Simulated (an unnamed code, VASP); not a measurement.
One calculation of GaN, two programs

```
CELL_PARAMETERS angstrom
1.59155 -2.75664 0.00000
0.00000 0.00000 -5.18360
9.70845 5.23762 0.00000
ATOMIC_POSITIONS crystal
Ga 0.41667 0.00089 0.83333
Ga 0.99167 0.00089 0.08333
Ga 0.46667 0.00089 0.33333
Ga 0.94167 0.00089 0.58333
Ga 0.90833 0.50089 0.91667
Ga 0.48333 0.50089 0.16667
Ga 0.95833 0.50089 0.41667
Ga 0.43333 0.50089 0.66667
N 0.41667 0.62411 0.83333
N 0.99167 0.62411 0.08333
N 0.46667 0.62411 0.33333
N 0.94167 0.62411 0.58333
N 0.90833 0.12411 0.91667
N 0.48333 0.12411 0.16667
N 0.95833 0.12411 0.41667
N 0.43333 0.12411 0.66667
```

Alike in both runs: task single point; functional r2SCAN; k mesh 8 × 5 × 3; occupations gaussian, width 0.05 eV; no spin polarisation.

|  | VASP | unnamed code |
| --- | --- | --- |
| version | VASP 6.6.1 | unnamed code |
| potentials or method | VASP PAW PBE potentials, release 64 (Ga_d, N) | scalar-relativistic, plane waves, PAW |
| plane-wave cutoff (eV) | 520 | 500 |
| valence electrons in the cell | 144 | 144 |

|  | VASP | unnamed code | unnamed code less VASP |
| --- | --- | --- | --- |
| gap on the k mesh at the Fermi level (eV) | 2.21 | 2.22 | +0.007 |
| least direct gap on the mesh (eV) | 2.21 | 2.22 | +0.007 |
| pressure (GPa) | 0.9 | -0.2 | -1.10 |
| traceless stress, the component that is largest in VASP (GPa) | 2.42 | 2.42 | +0.005 |
| rms of the force components (eV/Å) | 0.139 | 0.140 | +0.0013 |

VASP's potentials were made for PBE, not for r2SCAN. Atom by atom the forces differ by 0.007 eV/Å (rms over components). The functional is the same, so the differences come from potentials, cutoffs and numerics.

Cost of the runs:

|  | VASP | unnamed code |
| --- | --- | --- |
| wall time | not given | 40 s |
| run on | 1 core | 2 threads |
| processor | Intel Xeon 6975P-C (Granite Rapids) | virtual AMD Turin (Zen 5) |
| launch command | `mpirun -np 1 vasp_std > vasp.out` | `dft run input.yaml --threads 2 --pin off --max-ram 5120MiB --backend cpu --events-out ev --progress --plain --runs-dir out` |

Each time is that of a single run on a shared host, so it is rough. A time includes anything else that the run computed. The unnamed code was a development build.
